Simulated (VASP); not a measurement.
# HfO2 in VASP: relaxation of the atoms with PBE+D3(BJ)

Aim: the relaxation of the atoms of HfO2 with PBE+D3(BJ).

All numbers are computed with VASP 6.6.1; they aren't measurements. Logs are shortened: lines on timing, memory, paths and dates and some standing lists are left out, and cuts for length are marked.

**1. The cell of the first run**

The cell holds a slab with vacuum, 24 atoms: a = 7.175 Å, b = 6.327 Å, c = 20.743 Å, α = 90.00°, β = 90.00°, γ = 90.00°.

**2. Relaxation of the atoms, PBE+D3(BJ)**

INCAR reads:

```
  PREC = Accurate
  ENCUT = 520
  EDIFF = 1E-7
  ISMEAR = 0
  SIGMA = 0.05
  LREAL = Auto
  LASPH = T
  NELM = 100
  ALGO = Normal
  ISIF = 2
  LWAVE = F
  LCHARG = F
  LDIPOL = T
  IDIPOL = 3
  DIPOL = 0.5 0.5 0.500
  GGA = PE
  IVDW = 12
  IBRION = 2
  NSW = 90
  EDIFFG = -0.03
  KPAR = 2
```

KPOINTS reads:

```
Automatic mesh
0
Gamma
  2 3 1
```

POSCAR reads:

```
HfO2
1.0
    7.1747300953      0.0000000000      0.0000000000
    0.0000000000      6.3274197452      0.0000000000
    0.0000000000      0.0000000000     20.7432884625
O Hf
16 8
Selective dynamics
Direct
    0.2500000000      0.5267463568      0.3856669117  F F F
    0.7500000000      0.5267463568      0.3856669117  F F F
    0.0000000000      0.9554113501      0.4006432643  F F F
    0.5000000000      0.9554113501      0.4006432643  F F F
    0.2500000000      0.1874655925      0.4568968530  F F F
    0.7500000000      0.1874655925      0.4568968530  F F F
    0.0000000000      0.6161305857      0.4718732056  F F F
    0.5000000000      0.6161305857      0.4718732056  F F F
    0.2500000000      0.8481848281      0.5281267944  T T T
    0.7500000000      0.8481848281      0.5281267944  T T T
    0.0000000000      0.2768498214      0.5431031470  T T T
    0.5000000000      0.2768498214      0.5431031470  T T T
    0.2500000000      0.5089040638      0.5993567357  T T T
    0.7500000000      0.5089040638      0.5993567357  T T T
    0.0000000000      0.9375690570      0.6143330883  T T T
    0.5000000000      0.9375690570      0.6143330883  T T T
    0.2500000000      0.8214384713      0.4287700587  F F F
    0.7500000000      0.8214384713      0.4287700587  F F F
    0.0000000000      0.3214384713      0.4287700587  F F F
    0.5000000000      0.3214384713      0.4287700587  F F F
    0.2500000000      0.1428769426      0.5712299413  T T T
    0.7500000000      0.1428769426      0.5712299413  T T T
    0.0000000000      0.6428769426      0.5712299413  T T T
    0.5000000000      0.6428769426      0.5712299413  T T T
```

Potentials or basis: VASP PAW PBE potentials, release 64 (O, Hf_pv).

Run with:

```
> cat potpaw_PBE.64/O/POTCAR potpaw_PBE.64/Hf_pv/POTCAR > POTCAR
> mpirun -np 4 vasp_std > vasp.out
```

OUTCAR:

```text
PREC = Accurate
   ENCUT = 520
   EDIFF = 1E-7
   ISMEAR = 0
   LREAL = Auto
   LASPH = T
   NELM = 100
   ISIF = 2
   GGA = PE
   IVDW = 12
   IBRION = 2
   NSW = 90
   EDIFFG = -0.03
 IVDW          = 12

 ion  position               nearest neighbor table
   1  0.250  0.527  0.386-  17 2.07  19 2.39  20 2.39
   2  0.750  0.527  0.386-  18 2.07  19 2.39  20 2.39
   3  0.000  0.955  0.401-  17 2.07  18 2.07  19 2.39
   4  0.500  0.955  0.401-  17 2.07  18 2.07  20 2.39
   5  0.250  0.187  0.457-  19 2.07  20 2.07  17 2.39  21 2.39
   6  0.750  0.187  0.457-  19 2.07  20 2.07  18 2.39  22 2.39
   7  0.000  0.616  0.472-  19 2.07  23 2.07  17 2.39  18 2.39
   8  0.500  0.616  0.472-  20 2.07  24 2.07  17 2.39  18 2.39
   9  0.250  0.848  0.528-  17 2.07  21 2.07  23 2.39  24 2.39
  10  0.750  0.848  0.528-  18 2.07  22 2.07  23 2.39  24 2.39
  11  0.000  0.277  0.543-  21 2.07  22 2.07  23 2.39  19 2.39
  12  0.500  0.277  0.543-  21 2.07  22 2.07  24 2.39  20 2.39
  13  0.250  0.509  0.599-  23 2.07  24 2.07  21 2.39
  14  0.750  0.509  0.599-  23 2.07  24 2.07  22 2.39
  15  0.000  0.938  0.614-  23 2.07  22 2.39  21 2.39
  16  0.500  0.938  0.614-  24 2.07  22 2.39  21 2.39
  17  0.250  0.821  0.429-   9 2.07   4 2.07   3 2.07   1 2.07   5 2.39   8 2.39   7 2.39  21 3.59
[... 23 lines left out ...]
 A1 = (   0.0000000000,  -6.3274197452,   0.0000000000)
 A2 = (   7.1747300953,   0.0000000000,   0.0000000000)
 A3 = (   0.0000000000,   0.0000000000,  20.7432884625)

Analysis of symmetry for initial positions (statically):
=====================================================================
 Subroutine PRICEL returns following result:

  LATTYP: Found a simple orthorhombic cell.
 ALAT       =     3.5873650477
 B/A-ratio  =     1.7638070453
 C/A-ratio  =     5.7823188293
[... 12 lines left out ...]
 Subroutine GETGRP returns: Found  4 space group operations
 (whereof  2 operations were pure point group operations)
 out of a pool of  8 trial point group operations.

The static configuration has the point symmetry C_1h.
 The point group associated with its full space group is C_2h.

Analysis of symmetry for dynamics (positions and initial velocities):
=====================================================================
 Subroutine PRICEL returns following result:

  LATTYP: Found a simple orthorhombic cell.
 ALAT       =     3.5873650477
 B/A-ratio  =     1.7638070453
 C/A-ratio  =     5.7823188293
[... 12 lines left out ...]
 Subroutine GETGRP returns: Found  4 space group operations
 (whereof  2 operations were pure point group operations)
 out of a pool of  8 trial point group operations.

The dynamic configuration has the point symmetry C_1h.
 The point group associated with its full space group is C_2h.

Analysis of constrained symmetry for selective dynamics:
[... 163 lines left out ...]

 number of electron     175.9999956 magnetization

 Free energy of the ion-electron system (eV)
  ---------------------------------------------------
  ext. energy  EPLUGINS =         0.00000000
  ---------------------------------------------------
  free energy    TOTEN  =      -235.83378278 eV

  energy without entropy =     -235.83378278  energy(sigma->0) =     -235.83378278

------------------------ aborting loop because EDIFF is reached ----------------------------------------

 Edisp (eV)   -3.47097

 E8    (eV) :    -1.5645
[... 171 lines left out ...]
  FREE ENERGIE OF THE ION-ELECTRON SYSTEM (eV)
  ---------------------------------------------------
  free  energy   TOTEN  =      -239.5605024322 eV

  energy  without entropy=     -239.5605024322  energy(sigma->0) =     -239.56050243

 dipolmoment           0.000000      0.000000     -0.006044 electrons x Angstroem

[... ionic steps 4 to 20 ...]

--------------------------------------- Ionic step       21  -------------------------------------------

 number of electron     175.9999939 magnetization

------------------------ aborting loop because EDIFF is reached ----------------------------------------

 vacuum level on the upper side and lower side of the slab       (xc-potential included)         0.020        -0.029

 Edisp (eV)   -3.51988

 E8    (eV) :    -1.5881

  FORCE on cell =-STRESS in cart. coord.  units (eV):
  Direction    XX          YY          ZZ          XY          YZ          ZX
  --------------------------------------------------------------------------------------
  -------------------------------------------------------------------------------------
  Total     -26.87671   -32.50316     0.65147     0.00000     0.23093     0.00000
  in kB     -45.72744   -55.30015     1.10839     0.00000     0.39291     0.00000
  external pressure =      -33.31 kB  Pullay stress =        0.00 kB
[... 107 lines left out ...]
--------------------------------------- Ionic step       23  -------------------------------------------

 number of electron     175.9999939 magnetization

 dipolmoment           0.000000      0.000000      0.014239 electrons x Angstroem

 Free energy of the ion-electron system (eV)
  ---------------------------------------------------
  ext. energy  EPLUGINS =         0.00000000
  ---------------------------------------------------
  free energy    TOTEN  =      -236.35461939 eV

  energy without entropy =     -236.35461939  energy(sigma->0) =     -236.35461939

 E-fermi :  -3.2034     XC(G=0):  -4.0248

 val. band max:       -3.4344736556   @ k =   0.0000   0.3333   0.0000
 cond. band min:       0.3817742954   @ k =   0.0000   0.0000   0.0000
 fundamental gap:      3.8162479510
 Fermi energy:        -3.2034473228

 k-point     1 :       0.0000    0.0000    0.0000
  band No.  band energies     occupation
      1     -33.7712      2.00000
      2     -33.7296      2.00000
      3     -33.7192      2.00000
      4     -33.6639      2.00000
      5     -33.5951      2.00000
      6     -33.5844      2.00000
[... 401 lines left out ...]
     99       1.5270      0.00000
    100       1.5270      0.00000
 [bands above 100 left out]

------------------------ aborting loop because EDIFF is reached ----------------------------------------

 vacuum level on the upper side and lower side of the slab       (xc-potential included)        -0.067        -0.127

 Edisp (eV)   -3.51993

 E8    (eV) :    -1.5881

  FORCE on cell =-STRESS in cart. coord.  units (eV):
  Direction    XX          YY          ZZ          XY          YZ          ZX
  --------------------------------------------------------------------------------------
  -------------------------------------------------------------------------------------
  Total     -26.88305   -32.53291     0.67998     0.00000     0.26975     0.00000
  in kB     -45.73823   -55.35077     1.15690     0.00000     0.45895     0.00000
  external pressure =      -33.31 kB  Pullay stress =        0.00 kB
[... 39 lines left out ...]
  FREE ENERGIE OF THE ION-ELECTRON SYSTEM (eV)
  ---------------------------------------------------
  free  energy   TOTEN  =      -239.8745505290 eV

  energy  without entropy=     -239.8745505290  energy(sigma->0) =     -239.87455053

 reached required accuracy - stopping structural energy minimisation

 vacuum level on the upper side and lower side of the slab         2.884         2.822
```

OSZICAR:

```text
N       E                     dE             d eps       ncg     rms          rms(c)
DAV:   1     0.153076869152E+04    0.15308E+04   -0.87785E+04  1016   0.140E+03
DAV:   2    -0.732905854215E+02   -0.16041E+04   -0.15637E+04  1160   0.362E+02
DAV:   3    -0.279483916694E+03   -0.20619E+03   -0.20505E+03   960   0.123E+02
DAV:   4    -0.286307225744E+03   -0.68233E+01   -0.68085E+01  1088   0.234E+01
[... 420 lines left out ...]
DAV:   3    -0.236354622349E+03    0.27333E-05   -0.20306E-05  1104   0.152E-02    0.373E-02
DAV:   4    -0.236354619537E+03    0.28127E-05   -0.14379E-05  1040   0.142E-02    0.150E-02
DAV:   5    -0.236354619203E+03    0.33391E-06   -0.42012E-06  1120   0.856E-03    0.516E-03
DAV:   6    -0.236354619331E+03   -0.12791E-06   -0.94075E-07   896   0.306E-03    0.234E-03
DAV:   7    -0.236354619386E+03   -0.55752E-07   -0.44580E-08   608   0.910E-04
  23 F= -.23987455E+03 E0= -.23987455E+03  d E =-.155683E-03
```

It took 83 min on 4 MPI ranks of Intel Xeon Platinum 8488C (Sapphire Rapids), shared host; peak memory 0.63 GiB.

What came out:

```yaml
Free_energy: -239.8746 eV
Energy_gained_by_relaxing: 23.7 meV/atom
Ionic_steps: 23
Band_gap_on_the_k_mesh: 3.82 eV
Dispersion_energy_per_atom: -0.147 eV
```

Step by step:
```
step  energy change (eV)  largest force on free atoms (eV/Å)  pressure (GPa)
   1              0.0000                              1.6488           -4.15
   2             -0.2252                              0.9968           -4.03
   3             -0.2558                              0.7544           -4.08
   4             -0.3559                              0.5441           -4.09
   5             -0.3901                              0.8527           -4.07
   6             -0.4585                              0.4719           -3.96
   7             -0.4916                              0.5328           -3.78
   8             -0.5267                              0.2484           -3.67
   9             -0.5274                              0.2367           -3.65
  10             -0.5445                              0.2068           -3.57
  11             -0.5613                              0.1685           -3.36
  12             -0.5664                              0.1112           -3.35
  13             -0.5665                              0.1093           -3.35
  14             -0.5681                              0.0818           -3.33
  15             -0.5683                              0.0495           -3.34
  16             -0.5689                              0.0353           -3.34
  17             -0.5689                              0.0385           -3.35
  18             -0.5693                              0.0333           -3.34
  19             -0.5694                              0.0507           -3.33
  20             -0.5696                              0.0387           -3.33
  21             -0.5696                              0.0353           -3.33
  22             -0.5696                              0.0353           -3.33
  23             -0.5698                              0.0203           -3.33
```

Final structure:
```cif
data_structure
_symmetry_space_group_name_H-M 'P 1'
_symmetry_Int_Tables_number 1
_cell_length_a 7.1747
_cell_length_b 6.3274
_cell_length_c 20.7433
_cell_angle_alpha 90.000
_cell_angle_beta 90.000
_cell_angle_gamma 90.000
_cell_volume 941.69
loop_
_atom_site_label
_atom_site_type_symbol
_atom_site_fract_x
_atom_site_fract_y
_atom_site_fract_z
_atom_site_occupancy
O1 O 0.25000 0.52675 0.38567 1
O2 O 0.75000 0.52675 0.38567 1
O3 O 0.00000 0.95541 0.40064 1
O4 O 0.50000 0.95541 0.40064 1
O5 O 0.25000 0.18747 0.45690 1
O6 O 0.75000 0.18747 0.45690 1
O7 O 0.00000 0.61613 0.47187 1
O8 O 0.50000 0.61613 0.47187 1
O9 O 0.25000 0.84348 0.52630 1
O10 O 0.75000 0.84348 0.52630 1
O11 O 0.00000 0.27545 0.53255 1
O12 O 0.50000 0.27545 0.53255 1
O13 O 0.25000 0.49987 0.59812 1
O14 O 0.75000 0.49987 0.59812 1
O15 O 0.00000 0.95920 0.60848 1
O16 O 0.50000 0.95920 0.60848 1
Hf1 Hf 0.25000 0.82144 0.42877 1
Hf2 Hf 0.75000 0.82144 0.42877 1
Hf3 Hf 0.00000 0.32144 0.42877 1
Hf4 Hf 0.50000 0.32144 0.42877 1
Hf5 Hf 0.25000 0.14439 0.56304 1
Hf6 Hf 0.75000 0.14439 0.56304 1
Hf7 Hf 0.00000 0.65862 0.56934 1
Hf8 Hf 0.50000 0.65862 0.56934 1
```

Levels at points of the mesh, in eV from the valence-band top:
```
           k point  band 85  band 86  band 87  band 88  band 89  band 90  band 91  band 92
(0.00, 0.00, 0.00)    -0.43    -0.35    -0.34    -0.02     3.82     4.08     4.23     4.42
(0.50, 0.00, 0.00)    -0.46    -0.46    -0.19    -0.19     4.12     4.12     4.39     4.39
```

Caveat: the k points lie up to 0.44 Å⁻¹ apart; spin-orbit coupling is left out, which moves the levels of the heavy elements.
